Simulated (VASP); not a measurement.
# V3MoSe8 (P-3m1) in VASP: single point with PBE

Aim: the single point of V3MoSe8 with PBE.

Program: VASP 6.6.1. These are calculated values, not measurements. Logs are shortened: lines on timing, memory, paths and dates and some standing lists are left out, and cuts for length are marked.

## Step 1: The cell of the first run

It takes space group P-3m1 (No. 164, trigonal). Conventional cell: a = 3.327 Å, b = 3.327 Å, c = 27.861 Å, α = 90.00°, β = 90.00°, γ = 120.00°. Within 3.4 Å of V (site symmetry 3m) lie 6 Se at 2.49 Å and 6 V at 3.33 Å. Within 3.4 Å of V (site symmetry -3m) lie 6 Se at 2.49 Å and 6 V at 3.33 Å. Mo (site symmetry -3m) has 6 Se at 2.56 Å and 6 Mo at 3.33 Å within 3.4 Å. Within 3.4 Å of Se (site symmetry 3m) lie 3 Mo at 2.56 Å and 6 Se at 3.33 Å. Within 3.4 Å of Se (site symmetry 3m) lie 3 V at 2.49 Å and 6 Se at 3.33 Å. Se (site symmetry 3m) has 3 V at 2.49 Å and 6 Se at 3.33 Å within 3.4 Å. Se (site symmetry 3m) has 3 V at 2.49 Å and 6 Se at 3.33 Å within 3.4 Å.

## Step 2: Single point, PBE, collinear spin, ferromagnetic start

Input file INCAR:

```
SYSTEM = V3MoSe8
PREC     = Accurate       ! precision mode
ENCUT    = 520            ! plane-wave cutoff, eV
EDIFF    = 1E-6           ! SCF threshold, eV
ISMEAR   = 0              ! smearing method
SIGMA    = 0.1            ! smearing width, eV
LREAL    = .FALSE.        ! projectors in reciprocal space
LASPH    = .TRUE.         ! aspherical terms in the spheres
NELM     = 150            ! most SCF steps
ALGO     = Normal         ! electronic algorithm
ISIF     = 2              ! what is computed and relaxed
LWAVE    = .FALSE.        ! write WAVECAR
LCHARG   = .FALSE.        ! write CHGCAR
ISPIN    = 2              ! spin polarisation
MAGMOM   = 2 2 2 1 0 0 0 0 0 0 0 0 ! initial moments
LORBIT   = 11             ! projections on sites
LMAXMIX  = 4              ! l up to which the mixer works
GGA      = PE             ! functional
NBANDS   = 66             ! bands
```

Input file KPOINTS:

```
regular mesh
0
G
  6 6 1
  0 0 0
```

Input file POSCAR:

```
V3MoSe8
1.0
    3.3274421305      0.0000000000      0.0000000000
   -1.6637210652      2.8816494146      0.0000000000
    0.0000000000      0.0000000000     27.8605267909
V Mo Se
3 1 8
Direct
    0.0000000000      0.0000000000      0.7482536833
    0.0000000000      0.0000000000      0.2517463167
    0.0000000000      0.0000000000      0.5000000000
    0.0000000000      0.0000000000      0.0000000000
    0.6666666667      0.3333333333      0.9389965843
    0.6666666667      0.3333333333      0.1949616058
    0.6666666667      0.3333333333      0.4431871416
    0.6666666667      0.3333333333      0.6914303384
    0.3333333333      0.6666666667      0.8050383942
    0.3333333333      0.6666666667      0.0610034157
    0.3333333333      0.6666666667      0.3085696616
    0.3333333333      0.6666666667      0.5568128584
```

Potentials or basis: VASP PAW PBE potentials, release 64 (V_sv, Mo_sv, Se).

Started as:

```
$ cat potpaw_PBE.64/V_sv/POTCAR potpaw_PBE.64/Mo_sv/POTCAR potpaw_PBE.64/Se/POTCAR > POTCAR
$ mpirun -np 1 vasp_std > vasp.out
```

OUTCAR:

```text
SYSTEM = V3MoSe8
   PREC = Accurate
   ENCUT = 520
   EDIFF = 1E-6
   ISMEAR = 0
   LREAL = .FALSE.
   LASPH = .TRUE.
   NELM = 150
   ISIF = 2
   ISPIN = 2
   LORBIT = 11
   GGA = PE

 ion  position               nearest neighbor table
   1  0.000  0.000  0.748-   9 2.49   9 2.49   9 2.49   8 2.49   8 2.49   8 2.49
   2  0.000  0.000  0.252-   6 2.49   6 2.49   6 2.49  11 2.49  11 2.49  11 2.49
   3  0.000  0.000  0.500-   7 2.49  12 2.49  12 2.49   7 2.49   7 2.49  12 2.49
   4  0.000  0.000  0.000-   5 2.56  10 2.56  10 2.56   5 2.56   5 2.56  10 2.56
   5  0.667  0.333  0.939-   4 2.56   4 2.56   4 2.56
   6  0.667  0.333  0.195-   2 2.49   2 2.49   2 2.49
   7  0.667  0.333  0.443-   3 2.49   3 2.49   3 2.49
   8  0.667  0.333  0.691-   1 2.49   1 2.49   1 2.49
   9  0.333  0.667  0.805-   1 2.49   1 2.49   1 2.49
  10  0.333  0.667  0.061-   4 2.56   4 2.56   4 2.56
  11  0.333  0.667  0.309-   2 2.49   2 2.49   2 2.49
  12  0.333  0.667  0.557-   3 2.49   3 2.49   3 2.49

  LATTYP: Found a hexagonal cell.
 ALAT       =     3.3274421305
 C/A-ratio  =     8.3729560720

  Lattice vectors:

 A1 = (   3.3274421305,   0.0000000000,   0.0000000000)
 A2 = (  -1.6637210652,   2.8816494146,   0.0000000000)
 A3 = (   0.0000000000,   0.0000000000,  27.8605267909)

Analysis of symmetry for initial positions (statically):
=====================================================================
 Subroutine PRICEL returns:
 Original cell was already a primitive cell.

 Routine SETGRP: Setting up the symmetry group for a
 hexagonal supercell.

 Subroutine GETGRP returns: Found 12 space group operations
 (whereof 12 operations were pure point group operations)
 out of a pool of 24 trial point group operations.

The static configuration has the point symmetry D_3d.

Analysis of symmetry for dynamics (positions and initial velocities):
=====================================================================
 Subroutine PRICEL returns:
 Original cell was already a primitive cell.

 Routine SETGRP: Setting up the symmetry group for a
 hexagonal supercell.

 Subroutine GETGRP returns: Found 12 space group operations
 (whereof 12 operations were pure point group operations)
 out of a pool of 24 trial point group operations.

The dynamic configuration has the point symmetry D_3d.

Analysis of structural, dynamic, and magnetic symmetry:
=====================================================================
 Subroutine PRICEL returns:
 Original cell was already a primitive cell.

 Routine SETGRP: Setting up the symmetry group for a
 hexagonal supercell.

 Subroutine GETGRP returns: Found 12 space group operations
 (whereof 12 operations were pure point group operations)
 out of a pool of 24 trial point group operations.

The overall configuration has the point symmetry D_3d.

 Subroutine INISYM returns: Found 12 space group operations
 (whereof 12 operations are pure point group operations),
 and found     1 'primitive' translations

----------------------------------------------------------------------------------------

                                     Primitive cell

  volume of cell :     267.1413

  direct lattice vectors                    reciprocal lattice vectors
     3.327442131  0.000000000  0.000000000     0.300531147  0.173511739  0.000000000
    -1.663721065  2.881649415  0.000000000     0.000000000  0.347023477  0.000000000
     0.000000000  0.000000000 27.860526791     0.000000000  0.000000000  0.035893076

  length of vectors
     3.327442131  3.327442130 27.860526791     0.347023477  0.347023477  0.035893076

  position of ions in fractional coordinates (direct lattice)
     0.000000000  0.000000000  0.748253683
     0.000000000  0.000000000  0.251746317
     0.000000000  0.000000000  0.500000000
     0.000000000  0.000000000  0.000000000
     0.666666667  0.333333333  0.938996584
     0.666666667  0.333333333  0.194961606
     0.666666667  0.333333333  0.443187142
     0.666666667  0.333333333  0.691430338
     0.333333333  0.666666667  0.805038394
     0.333333333  0.666666667  0.061003416
     0.333333333  0.666666667  0.308569662
     0.333333333  0.666666667  0.556812858

  ion indices of the primitive-cell ions
   primitive index   ion index
                 1           1
[... 64 lines left out ...]
   NELM   =    150;   NELMIN=  2; NELMDL= -5     # of ELM steps
   EDIFF  = 0.1E-05   stopping-criterion for ELM
   LREAL  =      F    real-space projection
   EDIFFG = 0.1E-04   stopping-criterion for IOM
   NSW    =      0    number of steps for IOM
   IBRION =     -1    ionic relax: 0-MD 1-quasi-New 2-CG
   NFREE  =      0    steps in history (QN), initial steepest desc. (CG)
   ISIF   =      2    stress and relaxation
   ISYM   =      2    0-nonsym 1-usesym 2-fastsym
   POTIM  = 0.5000    time-step for ionic-motion
   TEBEG  =    0.0;   TEEND  =   0.0 temperature during run
   PSTRESS=    0.0 pullay stress
   NELECT =     101.0000    total number of electrons
   NUPDOWN=      -1.0000    fix difference up-down
   EMIN   =  10.00;   EMAX   =-10.00  energy-range for DOS
   EFERMI =   0.00;   METHOD = LEGACY
   ISMEAR =     0;   SIGMA  =   0.10  broadening in eV -4-tet -1-fermi 0-gaus
   EFERMI_NEDOS =   21; number of points for ismear=-14 and -15
   IALGO  =     38    algorithm
   IMIX   =      4    mixing-type and parameters
     AMIX     =   0.40;   BMIX     =  1.00
     AMIX_MAG =   1.60;   BMIX_MAG =  1.00
  volume/ion in A,a.u.               =      22.26       150.23
  Fermi-wavevector in a.u.,A,eV,Ry     =   1.183773  2.237006 19.066084  1.401318
  Thomas-Fermi vector in A             =   2.320000
   LORBIT       =     11    0 simple, 1 ext, 2 COOP (PROOUT), +10 PAW based schemes
   GGA     = PE    functional components
   LHFCALC =     F    Hartree Fock is set to
   AEXX    =    0.0000 exact exchange contribution
   IVDW    =     0    specifies the selected vdW correction
   LEPSILON=     F    determine dielectric tensor
   LRPA    =     F    only Hartree local field effects (RPA)
 spin polarized calculation
 Gauss-broadening in eV      SIGMA  =   0.10
  energy-cutoff  :      520.00
  volume of cell :      267.14
 maximum number of plane-waves:      7243
 NGX is ok and might be reduce to    28

 number of electron     101.0000012 magnetization       1.8212745

 Free energy of the ion-electron system (eV)
  ---------------------------------------------------
  ext. energy  EPLUGINS =         0.00000000
  ---------------------------------------------------
  free energy    TOTEN  =       -73.64315970 eV

  energy without entropy =      -73.61155401  energy(sigma->0) =      -73.62735685

 E-fermi :   4.7320     XC(G=0):  -9.7626

 val. band max:        4.7083696223   @ k =   0.3333   0.1667   0.0000
 cond. band min:       4.7620569446   @ k =   0.3333   0.1667   0.0000
 fundamental gap:      0.0536873223
 Fermi energy:         4.7320248886

 spin component 1

 k-point     1 :       0.0000    0.0000    0.0000
  band No.  band energies     occupation
      1     -60.2859      1.00000
      2     -60.2859      1.00000
      3     -60.2827      1.00000
      4     -56.9953      1.00000
      5     -34.1219      1.00000
      6     -34.1219      1.00000
[... 444 lines left out ...]
     61       6.8846      0.00000
     62       6.8846      0.00000
 Fermi energy:         4.7320248886

 spin component 2

 k-point     1 :       0.0000    0.0000    0.0000
  band No.  band energies     occupation
      1     -59.6391      1.00000
      2     -59.6314      1.00000
      3     -59.6314      1.00000
      4     -56.9956      1.00000
      5     -33.5007      1.00000
      6     -33.5007      1.00000
[... 444 lines left out ...]
     61       7.1272      0.00000
     62       7.1272      0.00000
 [bands above 62 left out]

------------------------ aborting loop because EDIFF is reached ----------------------------------------

  FORCE on cell =-STRESS in cart. coord.  units (eV):
  Direction    XX          YY          ZZ          XY          YZ          ZX
  --------------------------------------------------------------------------------------
  -------------------------------------------------------------------------------------
  Total        0.2660129      0.2660129      0.4826764      0.0000000      0.0000000      0.0000000
  in kB        1.5954103      1.5954103      2.8948472      0.0000000      0.0000000      0.0000000
  external PRESSURE =       2.0285559 kB  Pullay stress =       0.0000000 kB

 VOLUME and BASIS-vectors are now :
 -----------------------------------------------------------------------------
  energy-cutoff  :      520.00
  volume of cell :      267.14
      direct lattice vectors                 reciprocal lattice vectors
     3.327442131  0.000000000  0.000000000     0.300531147  0.173511739  0.000000000
    -1.663721065  2.881649415  0.000000000     0.000000000  0.347023477  0.000000000
     0.000000000  0.000000000 27.860526791     0.000000000  0.000000000  0.035893076

 POSITION                                       TOTAL-FORCE (eV/Angst)
 -----------------------------------------------------------------------------------
      0.00000      0.00000     20.84674        -0.000000     -0.000000     -0.006048
      0.00000      0.00000      7.01379        -0.000000      0.000000      0.006048
      0.00000      0.00000     13.93026        -0.000000     -0.000000     -0.000000
      0.00000      0.00000      0.00000        -0.000000     -0.000000     -0.000000
      1.66372      0.96055     26.16094         0.000000      0.000000     -0.033167
      1.66372      0.96055      5.43173         0.000000     -0.000000     -0.029369
      1.66372      0.96055     12.34743        -0.000000      0.000000     -0.025409
      1.66372      0.96055     19.26361        -0.000000      0.000000     -0.025036
     -0.00000      1.92110     22.42879         0.000000      0.000000      0.029369
     -0.00000      1.92110      1.69959         0.000000     -0.000000      0.033167
     -0.00000      1.92110      8.59691        -0.000000     -0.000000      0.025036
     -0.00000      1.92110     15.51310         0.000000     -0.000000      0.025409
 -----------------------------------------------------------------------------------
    total drift:                               -0.000000      0.000000     -0.000000

  FREE ENERGIE OF THE ION-ELECTRON SYSTEM (eV)
  ---------------------------------------------------
  free  energy   TOTEN  =       -73.6431596995 eV

  energy  without entropy=      -73.6115540075  energy(sigma->0) =      -73.62735685

 total charge

# of ion       s       p       d       tot
------------------------------------------
    1        2.238   6.213   3.028  11.479
    2        2.238   6.213   3.028  11.479
    3        2.239   6.213   3.027  11.479
    4        2.267   6.172   3.877  12.316
    5        1.483   2.289   0.060   3.832
    6        1.480   2.321   0.049   3.850
    7        1.481   2.316   0.049   3.846
    8        1.481   2.316   0.049   3.847
    9        1.480   2.321   0.049   3.850
   10        1.483   2.289   0.060   3.832
   11        1.481   2.316   0.049   3.847
   12        1.481   2.316   0.049   3.846
--------------------------------------------------
tot         20.833  43.295  13.374  77.501

 magnetization (x)

# of ion       s       p       d       tot
------------------------------------------
    1        0.008   0.005   0.639   0.652
    2        0.008   0.005   0.639   0.652
    3        0.008   0.005   0.629   0.642
    4        0.000  -0.000  -0.001  -0.001
    5        0.000  -0.002   0.000  -0.002
    6       -0.002  -0.045   0.003  -0.043
    7       -0.001  -0.045   0.003  -0.043
    8       -0.001  -0.044   0.003  -0.042
    9       -0.002  -0.045   0.003  -0.043
   10        0.000  -0.002   0.000  -0.002
   11       -0.001  -0.044   0.003  -0.042
   12       -0.001  -0.045   0.003  -0.043
--------------------------------------------------
tot          0.016  -0.257   1.926   1.685
```

Wall time 23 min (1 thread of Intel Xeon (Emerald Rapids), shared host); peak memory 0.65 GiB.

What came out:

- Free energy: -73.6432 eV
- Pressure: 0.2 GPa
- Largest force: 0.033 eV/Å
- Net moment: 1.82 μB per cell
- Site moments: V +0.65, +0.64 (each value once); Mo -0.00; Se -0.00, -0.04 (each value once) μB
- Valence electrons inside the program's atomic spheres: V 11.48; Mo 12.32; Se 3.83, 3.85 (each value once)

Forces on the atoms (eV/Å):
```
V    0.000  0.000 -0.006
V    0.000  0.000  0.006
V    0.000  0.000  0.000
Mo   0.000  0.000  0.000
Se   0.000  0.000 -0.033
Se   0.000  0.000 -0.029
Se   0.000  0.000 -0.025
Se   0.000  0.000 -0.025
Se   0.000  0.000  0.029
Se   0.000  0.000  0.033
Se   0.000  0.000  0.025
Se   0.000  0.000  0.025
```

Caveat: the k points lie up to 0.36 Å⁻¹ apart; this functional lacks dispersion, which binds layers or chains, so the pressure and a relaxed spacing across them are unreliable. With open d or f shells a metallic result of PBE can be an artefact of self-interaction; +U or a hybrid may open a gap.
